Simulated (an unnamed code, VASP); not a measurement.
## Hg in VASP and in the unnamed code

INCAR

```
SYSTEM = Hg
ALGO = Normal ; EDIFF = 1E-8
ENCUT = 520 ; ISIF = 2
ISMEAR = -1 ; LASPH = .TRUE.
LCHARG = .FALSE. ; LEFG = .TRUE.
LREAL = .FALSE. ; LWAVE = .FALSE.
NBANDS = 12 ; NELM = 80
PREC = Accurate ; SIGMA = 0.03
```

File KPOINTS:

```
k-points
0
G
  12 12 12
  0 0 0
```

File POSCAR:

```
Hg
1.0
    1.7414577458      1.0054310984      2.2487951332
   -1.7414577458      1.0054310984      2.2487951332
    0.0000000000     -2.0108621967      2.2487951332
Hg
1
Direct
    0.0000000000      0.0000000000      0.0000000000
```

Input for the unnamed code:

```yaml
crystal:
  lattice:
    - [1.7414577458, 1.0054310984, 2.2487951332]
    - [-1.7414577458, 1.0054310984, 2.2487951332]
    - [0.0, -2.0108621967, 2.2487951332]
  atoms:
    - { symbol: Hg, position: [0.0, 0.0, 0.0] }
kpoints:
  mp_grid: { grid: [12, 12, 12] }
scf:
  occupations: { method: fermi_dirac, width: 0.03 }
hamiltonian:
  xc: lda
  pseudopotentials: { kind: all_electron, datasets: crystal }
output:
  forces: true
  stress: true
  eigenvalues: true
  efg: { contact_densities: true }
```

Change from the starting cell: volume scaled by 1.02, crystal datasets.

Alike in both runs: task electric field gradients; functional LDA; k mesh 12 × 12 × 12; occupations fermi-dirac, width 0.03 eV; no spin polarisation.

|  | VASP | unnamed code |
| --- | --- | --- |
| version | VASP 6.6.1 | unnamed code |
| potentials or method | VASP PAW LDA potentials, release 64 (Hg), cutoff 520 eV | all-electron PAW with datasets made for the crystal, scalar-relativistic |

The unnamed code gave:

* pressure (GPa): -2.4
* traceless stress, the component that is largest in VASP (GPa): -1.18
* size of Vzz on the site where it differs most (V/Å²): 112.8

Problem. Estimate VASP's values.

Solution. Pressure (GPa): -1.9; traceless stress, the component that is largest in VASP (GPa): -0.90; size of Vzz on the site where it differs most (V/Å²): 142.5.

LDA's correlation is that of Perdew and Zunger in VASP and of Perdew and Wang (1992) in the unnamed code. The unnamed code ran all-electron here, and VASP with PAW potentials.

Spin-orbit coupling is off throughout.

How long it took:

|  | VASP | unnamed code |
| --- | --- | --- |
| wall time | not given | 5.6 s |
| run on | 1 core | 1 thread |
| processor | AMD EPYC 9R45 (Zen 5) | Intel Xeon Platinum 8488C (Sapphire Rapids) |
| launch command | `mpirun -np 1 vasp_std > vasp.out` | `dft run input.yaml --threads 1 --pin off --max-ram 3072MiB --backend cpu --events-out ev --progress --plain --runs-dir out` |

Each run was timed once on a host shared with other jobs, which can slow it. A time includes anything else that the run computed. The unnamed code was a development build. These times show the scale of the cost.
